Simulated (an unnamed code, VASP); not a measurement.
# CsAs2: VASP beside the unnamed code

Contents of INCAR:

```
SYSTEM = CsAs2
  PREC = Accurate
  ENCUT = 600
  EDIFF = 1E-6
  ISMEAR = 0
  SIGMA = 0.1
  LREAL = .False.
  LASPH = .True.
  NELM = 100
  ALGO = Normal
  ISIF = 3
  LWAVE = .False.
  LCHARG = .False.
  GGA = PE
  IBRION = 2
  NSW = 100
  EDIFFG = -0.01
```

The input KPOINTS:

```
regular mesh
0
Gamma
  12 12 8
  0 0 0
```

File POSCAR:

```
CsAs2
1.0
    3.8625508871      0.0000000000      0.0000000000
    0.0000000000      3.8625508871      0.0000000000
    0.0000000000      0.0000000000      6.3572918632
Cs As
1 2
Direct
    0.0000000000      0.0000000000      0.0000000000
    0.5000000000      0.0000000000      0.5000000000
    0.0000000000      0.5000000000      0.5000000000
```

Input for the unnamed code:

```yaml
crystal:
  lattice:
    - [3.8625508871, 0.0, 0.0]
    - [0.0, 3.8625508871, 0.0]
    - [0.0, 0.0, 6.3572918632]
  atoms:
    - { symbol: Cs, position: [0.0, 0.0, 0.0] }
    - { symbol: As, position: [0.5, 0.0, 0.5] }
    - { symbol: As, position: [0.0, 0.5, 0.5] }
basis:
  ecutwfc: 420
kpoints:
  mp_grid: { grid: [12, 12, 8] }
hamiltonian:
  xc: pbe
scf:
  occupations: { method: gaussian, width: 0.1 }
output:
  forces: true
  stress: true
  eigenvalues: true
  write_density: true
  write_potential: true
  elf: true
  volumetric_format: npy
relax:
  adjacent_minimum: "off"
  f_tol: 0.01
  max_steps: 80
  cell: { stress_tol: 0.05 }
```

Change from the starting cell: species swapped into the Ta2H type (P-4m2, No. 115).

Alike in both runs: task relaxation of cell and atoms; functional PBE; k mesh 12 × 12 × 8; occupations gaussian, width 0.1 eV; no spin polarisation.

```csv
,VASP,unnamed code
version,VASP 6.6.1,unnamed code
potentials or method,"VASP PAW PBE potentials, release 64 (Cs_sv, As)","scalar-relativistic, plane waves, PAW"
plane-wave cutoff (eV),600,420
valence electrons in the cell,19,39
```

|  | VASP | unnamed code | unnamed code less VASP |
| --- | --- | --- | --- |
| gap on the k mesh at the Fermi level, each at its own relaxed structure (eV) | none | none | - |
| relaxed volume (Å³/atom) | 31.83 | 31.70 | -0.129 |
| relaxed length of the cell vector where the two differ most in proportion (Å) | 3.864 | 3.859 | -0.0054 |

A gap of «none» marks a metal or a gap that the smearing closes. VASP's potentials hold 19 valence electrons a cell and the unnamed code's 39, so a difference there can come from the potentials and not from the codes.

Spin-orbit coupling is off throughout.

Run times:

- unnamed code: 85 s of wall time on 1 thread of an Arm Neoverse V1, started by `dft run input.yaml --threads 1 --pin off --max-ram 2048MiB --backend cpu --events-out ev --progress --plain --runs-dir out`.

Each time is that of a single run on a shared host, so it is rough. The unnamed code's time covers its whole relaxation, of 4 steps. The unnamed code was a development build.
